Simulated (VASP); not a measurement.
# VZn7Se8 (F-43m) in VASP: single point with PBEsol+U

Aim: the single point of VZn7Se8 with PBEsol+U.

All numbers are computed with VASP 6.6.1; they aren't measurements. Logs are shortened: lines on timing, memory, paths and dates and some standing lists are left out, and cuts for length are marked.

## 1. The cell of the first run

It takes space group F-43m (No. 216, cubic). Conventional cell: a = 11.335 Å, b = 11.335 Å, c = 11.335 Å, α = 90.00°, β = 90.00°, γ = 90.00°. V (site symmetry -43m) has 4 Se at 2.49 Å within 3.3 Å. Within 3.2 Å of Zn (site symmetry 2mm) lie 4 Se at 2.45 Å. Within 3.2 Å of Zn (site symmetry -43m) lie 4 Se at 2.45 Å. Se (site symmetry 3m) has 3 Zn at 2.45 Å and 1 V at 2.49 Å within 3.2 Å. Within 3.2 Å of Se (site symmetry 3m) lie 4 Zn at 2.45 Å.

## 2. Single point, PBEsol+U, collinear spin

INCAR

```
SYSTEM = VZn7Se8
PREC = Accurate
ENCUT = 520
EDIFF = 1E-7
ISMEAR = 0
SIGMA = 0.05
LREAL = Auto
LASPH = .True.
NELM = 150
ALGO = Normal
ISIF = 2
LWAVE = .False.
LCHARG = .False.
ISPIN = 2
MAGMOM = 2.44 0.01 0.01 0.01 0.01 0.01 0.01 0 -0.05 -0.05 -0.05 0 -0.05 0 0 0
LORBIT = 11
LMAXMIX = 4
LDAU = .True.
LDAUTYPE = 2
LDAUL = 2 -1 -1
LDAUU = 3 0 0
LDAUJ = 0 0 0
LDAUPRINT = 1
GGA = PS
NBANDS = 90
```

KPOINTS

```
Automatic mesh
0
Gamma
  3 3 3
  0 0 0
```

POSCAR

```
VZn7Se8
1.0
    0.0000000000      5.6676000000      5.6676000000
    5.6676000000      0.0000000000      5.6676000000
    5.6676000000      5.6676000000      0.0000000000
V Zn Se
1 7 8
Direct
    0.0000000000      1.0000000000      0.0000000000
    0.9992715414      0.9992715414      0.5007284586
    0.9992715414      0.5007284586      0.9992715414
    0.9992715414      0.5007284586      0.5007284586
    0.5007284586      0.9992715414      0.9992715414
    0.5007284586      0.9992715414      0.5007284586
    0.5007284586      0.5007284586      0.9992715414
    0.5000000000      0.5000000000      0.5000000000
    0.1269952428      0.1269952428      0.1269952428
    0.1269952428      0.1269952428      0.6190142715
    0.1269952428      0.6190142715      0.1269952428
    0.1253580918      0.6248806361      0.6248806361
    0.6190142715      0.1269952428      0.1269952428
    0.6248806361      0.1253580918      0.6248806361
    0.6248806361      0.6248806361      0.1253580918
    0.6248806361      0.6248806361      0.6248806361
```

Potentials or basis: VASP PAW PBE potentials, release 64 (V_sv, Zn, Se).

On the command line:

```
$ cat potpaw_PBE.64/V_sv/POTCAR potpaw_PBE.64/Zn/POTCAR potpaw_PBE.64/Se/POTCAR > POTCAR
$ mpirun -np 1 vasp_std > vasp.out
```

OUTCAR:

```text
SYSTEM = VZn7Se8
   PREC = Accurate
   ENCUT = 520
   EDIFF = 1E-7
   ISMEAR = 0
   LREAL = Auto
   LASPH = .True.
   NELM = 150
   ISIF = 2
   ISPIN = 2
   LORBIT = 11
   GGA = PS

 ion  position               nearest neighbor table
   1  0.000  0.000  0.000-   9 2.49  10 2.49  11 2.49  13 2.49
   2  0.999  0.999  0.501-  10 2.45   9 2.45  12 2.45  14 2.45
   3  0.999  0.501  0.999-  11 2.45   9 2.45  12 2.45  15 2.45
   4  0.999  0.501  0.501-  10 2.45  11 2.45  16 2.45  12 2.45
   5  0.501  0.999  0.999-  13 2.45   9 2.45  14 2.45  15 2.45
   6  0.501  0.999  0.501-  10 2.45  13 2.45  16 2.45  14 2.45
[... 8 lines left out ...]
  15  0.625  0.625  0.125-   3 2.45   5 2.45   7 2.45   8 2.45
  16  0.625  0.625  0.625-   4 2.45   6 2.45   7 2.45   8 2.45

  LATTYP: Found a face centered cubic cell.
 ALAT       =    11.3352000000

  Lattice vectors:

 A1 = (   0.0000000000,   5.6676000000,   5.6676000000)
 A2 = (   5.6676000000,   0.0000000000,   5.6676000000)
 A3 = (   5.6676000000,   5.6676000000,   0.0000000000)

Analysis of symmetry for initial positions (statically):
=====================================================================
 Subroutine PRICEL returns:
 Original cell was already a primitive cell.

 Routine SETGRP: Setting up the symmetry group for a
 face centered cubic supercell.

 Subroutine GETGRP returns: Found 24 space group operations
 (whereof 24 operations were pure point group operations)
 out of a pool of 48 trial point group operations.

The static configuration has the point symmetry T_d .

Analysis of symmetry for dynamics (positions and initial velocities):
=====================================================================
 Subroutine PRICEL returns:
 Original cell was already a primitive cell.

 Routine SETGRP: Setting up the symmetry group for a
 face centered cubic supercell.

 Subroutine GETGRP returns: Found 24 space group operations
 (whereof 24 operations were pure point group operations)
 out of a pool of 48 trial point group operations.

The dynamic configuration has the point symmetry T_d .

Analysis of structural, dynamic, and magnetic symmetry:
=====================================================================
 Subroutine PRICEL returns:
 Original cell was already a primitive cell.

 Routine SETGRP: Setting up the symmetry group for a
 face centered cubic supercell.

 Subroutine GETGRP returns: Found 24 space group operations
 (whereof 24 operations were pure point group operations)
 out of a pool of 48 trial point group operations.

The overall configuration has the point symmetry T_d .

 Subroutine INISYM returns: Found 24 space group operations
 (whereof 24 operations are pure point group operations),
 and found     1 'primitive' translations

----------------------------------------------------------------------------------------

                                     Primitive cell

  volume of cell :     364.1058

  direct lattice vectors                    reciprocal lattice vectors
     0.000000000  5.667600000  5.667600000    -0.088220764  0.088220764  0.088220764
     5.667600000  0.000000000  5.667600000     0.088220764 -0.088220764  0.088220764
     5.667600000  5.667600000  0.000000000     0.088220764  0.088220764 -0.088220764

  length of vectors
     8.015196786  8.015196786  8.015196786     0.152802845  0.152802845  0.152802845

  position of ions in fractional coordinates (direct lattice)
     0.000000000  0.000000000  0.000000000
     0.999271541  0.999271541  0.500728459
     0.999271541  0.500728459  0.999271541
     0.999271541  0.500728459  0.500728459
     0.500728459  0.999271541  0.999271541
     0.500728459  0.999271541  0.500728459
[... 8 lines left out ...]
     0.624880636  0.624880636  0.125358092
     0.624880636  0.624880636  0.624880636

  ion indices of the primitive-cell ions
[... 97 lines left out ...]
   GGA     = PS    functional components
   LHFCALC =     F    Hartree Fock is set to
   AEXX    =    0.0000 exact exchange contribution
   IVDW    =     0    specifies the selected vdW correction
   LEPSILON=     F    determine dielectric tensor
   LRPA    =     F    only Hartree local field effects (RPA)
 spin polarized calculation
 Gauss-broadening in eV      SIGMA  =   0.05
  energy-cutoff  :      520.00
  volume of cell :      364.11
 maximum number of plane-waves:      9841
   NGX = 29   NGY = 29   NGZ = 29

atom =   1  type =  1  l = 2

 onsite density matrix

spin component  1

  0.3697 -0.0000  0.0000  0.0000  0.0000
 -0.0000  0.3697  0.0000 -0.0000 -0.0000
  0.0000  0.0000  0.8499 -0.0000 -0.0000
  0.0000 -0.0000 -0.0000  0.3697  0.0000
  0.0000 -0.0000 -0.0000  0.0000  0.8499

spin component  2

  0.0766 -0.0000  0.0000  0.0000  0.0000
 -0.0000  0.0766 -0.0000  0.0000  0.0000
  0.0000 -0.0000  0.0178 -0.0000 -0.0000
  0.0000  0.0000 -0.0000  0.0766 -0.0000
  0.0000  0.0000 -0.0000 -0.0000  0.0178

 occupancies and eigenvectors

  o =  0.0178  v =  0.0000  0.0000  0.0000  0.0000  0.0000  0.0000 -0.0000  0.9988  0.0000  0.0498      0.0000  0.0000  0.0000  0.0000  0.0000  0.0000  0.0000  0.0000  0.0000  0.0000
  o =  0.0178  v =  0.0000  0.0000  0.0000  0.0000  0.0000  0.0000  0.0000 -0.0498  0.0000  0.9988      0.0000  0.0000  0.0000  0.0000  0.0000  0.0000  0.0000  0.0000  0.0000  0.0000
  o =  0.0766  v =  0.0000  0.0000  0.0000  0.0000  0.0000  1.0000  0.0000  0.0000  0.0000  0.0000      0.0000  0.0000  0.0000  0.0000  0.0000  0.0000  0.0000  0.0000  0.0000  0.0000
  o =  0.0766  v =  0.0000  0.0000  0.0000  0.0000  0.0000  0.0000  0.3215 -0.0000  0.9469 -0.0000      0.0000  0.0000  0.0000  0.0000  0.0000  0.0000  0.0000  0.0000  0.0000  0.0000
  o =  0.0766  v =  0.0000  0.0000  0.0000  0.0000  0.0000  0.0000  0.9469  0.0000 -0.3215 -0.0000      0.0000  0.0000  0.0000  0.0000  0.0000  0.0000  0.0000  0.0000  0.0000  0.0000
  o =  0.3697  v =  1.0000  0.0000  0.0000  0.0000  0.0000  0.0000  0.0000  0.0000  0.0000  0.0000      0.0000  0.0000  0.0000  0.0000  0.0000  0.0000  0.0000  0.0000  0.0000  0.0000
  o =  0.3697  v =  0.0000  0.9469  0.0000  0.3217  0.0000  0.0000  0.0000  0.0000  0.0000  0.0000      0.0000  0.0000  0.0000  0.0000  0.0000  0.0000  0.0000  0.0000  0.0000  0.0000
  o =  0.3697  v =  0.0000  0.3217 -0.0000 -0.9469 -0.0000  0.0000  0.0000  0.0000  0.0000  0.0000      0.0000  0.0000  0.0000  0.0000  0.0000  0.0000  0.0000  0.0000  0.0000  0.0000
  o =  0.8499  v =  0.0000 -0.0000 -1.0000  0.0000 -0.0001  0.0000  0.0000  0.0000  0.0000  0.0000      0.0000  0.0000  0.0000  0.0000  0.0000  0.0000  0.0000  0.0000  0.0000  0.0000
  o =  0.8499  v =  0.0000 -0.0000 -0.0001 -0.0000  1.0000  0.0000  0.0000  0.0000  0.0000  0.0000      0.0000  0.0000  0.0000  0.0000  0.0000  0.0000  0.0000  0.0000  0.0000  0.0000

 number of electron     145.0000070 magnetization       2.9259078

 Free energy of the ion-electron system (eV)
  ---------------------------------------------------
  ext. energy  EPLUGINS =         0.00000000
  ---------------------------------------------------
  free energy    TOTEN  =       -58.74226622 eV

  energy without entropy =      -58.73972567  energy(sigma->0) =      -58.74099594

 E-fermi :   3.2760     XC(G=0):  -9.5625

 val. band max:        3.2260361353   @ k =  -0.3333   0.3333   0.0000
 cond. band min:       3.3991576018   @ k =  -0.3333   0.3333   0.0000
 fundamental gap:      0.1731214665
 Fermi energy:         3.2760344330

 spin component 1

 k-point     1 :       0.0000    0.0000    0.0000
  band No.  band energies     occupation
      1     -61.9791      1.00000
      2     -35.9826      1.00000
      3     -35.9826      1.00000
      4     -35.9826      1.00000
      5     -11.4979      1.00000
      6     -10.7135      1.00000
[... 337 lines left out ...]
     83       6.5515      0.00000
     84       6.6304      0.00000
 Fermi energy:         3.2760344330

 spin component 2

 k-point     1 :       0.0000    0.0000    0.0000
  band No.  band energies     occupation
      1     -59.4869      1.00000
      2     -33.5081      1.00000
      3     -33.5081      1.00000
      4     -33.5080      1.00000
      5     -11.4989      1.00000
      6     -10.7219      1.00000
[... 337 lines left out ...]
     83       6.7229      0.00000
     84       6.8144      0.00000
 [bands above 84 left out]

------------------------ aborting loop because EDIFF is reached ----------------------------------------

  FORCE on cell =-STRESS in cart. coord.  units (eV):
  Direction    XX          YY          ZZ          XY          YZ          ZX
  --------------------------------------------------------------------------------------
  -------------------------------------------------------------------------------------
  Total        0.5394763      0.5394763      0.5394763      0.0000000      0.0000000     -0.0000000
  in kB        2.3738616      2.3738616      2.3738616      0.0000000      0.0000000     -0.0000000
  external PRESSURE =       2.3738616 kB  Pullay stress =       0.0000000 kB

 VOLUME and BASIS-vectors are now :
 -----------------------------------------------------------------------------
  energy-cutoff  :      520.00
  volume of cell :      364.11
      direct lattice vectors                 reciprocal lattice vectors
     0.000000000  5.667600000  5.667600000    -0.088220764  0.088220764  0.088220764
     5.667600000  0.000000000  5.667600000     0.088220764 -0.088220764  0.088220764
     5.667600000  5.667600000  0.000000000     0.088220764  0.088220764 -0.088220764

 POSITION                                       TOTAL-FORCE (eV/Angst)
 -----------------------------------------------------------------------------------
      0.00000      0.00000      0.00000        -0.000000     -0.000000      0.000000
      8.50140      8.50140     11.32694        -0.000000     -0.000000     -0.011330
      8.50140     11.32694      8.50140        -0.000000     -0.011330      0.000000
      5.67586      8.50140      8.50140         0.011330     -0.000000      0.000000
     11.32694      8.50140      8.50140        -0.011330     -0.000000      0.000000
      8.50140      5.67586      8.50140        -0.000000      0.011330      0.000000
[... 8 lines left out ...]
      4.25205      4.25205      7.08315        -0.000354     -0.000354      0.000354
      7.08315      7.08315      7.08315         0.000354      0.000354      0.000354
 -----------------------------------------------------------------------------------
    total drift:                                0.000001      0.000001      0.000001

  FREE ENERGIE OF THE ION-ELECTRON SYSTEM (eV)
  ---------------------------------------------------
  free  energy   TOTEN  =       -58.7422662161 eV

  energy  without entropy=      -58.7397256685  energy(sigma->0) =      -58.74099594

 total charge

# of ion       s       p       d       tot
------------------------------------------
    1        2.223   6.135   3.052  11.410
    2        0.545   0.453   9.783  10.781
    3        0.545   0.453   9.783  10.781
    4        0.545   0.453   9.783  10.781
    5        0.545   0.453   9.783  10.781
    6        0.545   0.453   9.783  10.781
[... 8 lines left out ...]
   15        1.440   2.410   0.031   3.881
   16        1.440   2.410   0.031   3.881
--------------------------------------------------
tot         17.550  28.663  71.798 118.012

 magnetization (x)

# of ion       s       p       d       tot
------------------------------------------
    1        0.031   0.024   2.531   2.586
    2        0.010   0.004  -0.001   0.013
    3        0.010   0.004  -0.001   0.013
    4        0.010   0.004  -0.001   0.013
    5        0.010   0.004  -0.001   0.013
    6        0.010   0.004  -0.001   0.013
[... 8 lines left out ...]
   15        0.001  -0.000   0.000   0.001
   16        0.001  -0.000   0.000   0.001
--------------------------------------------------
tot          0.089  -0.172   2.562   2.479
```

It took 17 min on 1 thread of Intel Xeon (Emerald Rapids), shared host; peak memory 0.74 GiB.

Results:

- Free energy: -58.7423 eV
- Pressure: 0.2 GPa
- Largest force: 0.011 eV/Å
- Net moment: 2.93 μB per cell
- Site moments: V +2.59; Zn +0.01, -0.00 (each value once); Se -0.05, +0.00 (each value once) μB
- Valence electrons inside the program's atomic spheres: V 11.41; Zn 10.78; Se 3.90, 3.88 (each value once)

Forces in eV/Å, atoms in the order of the input:
```
V    0.000  0.000  0.000
Zn   0.000  0.000 -0.011
Zn   0.000 -0.011  0.000
Zn   0.011  0.000  0.000
Zn  -0.011  0.000  0.000
Zn   0.000  0.011  0.000
Zn   0.000  0.000  0.011
Zn   0.000  0.000  0.000
Se   0.000  0.000  0.000
Se   0.000  0.000  0.000
Se   0.000  0.000  0.000
Se   0.000  0.000  0.000
Se   0.000  0.000  0.000
Se   0.000  0.000  0.000
Se   0.000  0.000  0.000
Se   0.000  0.000  0.000
```

Eigenvalues of the final occupation matrices:
| site | spin | trace | eigenvalues |
| --- | --- | --- | --- |
| site 1 d | 1 | 2.81 | 0.37 0.37 0.37 0.85 0.85 |
| site 1 d | 2 | 0.27 | 0.02 0.02 0.08 0.08 0.08 |

Caveat: the PAW data sets were made with another functional, which shifts forces and pressure a little.
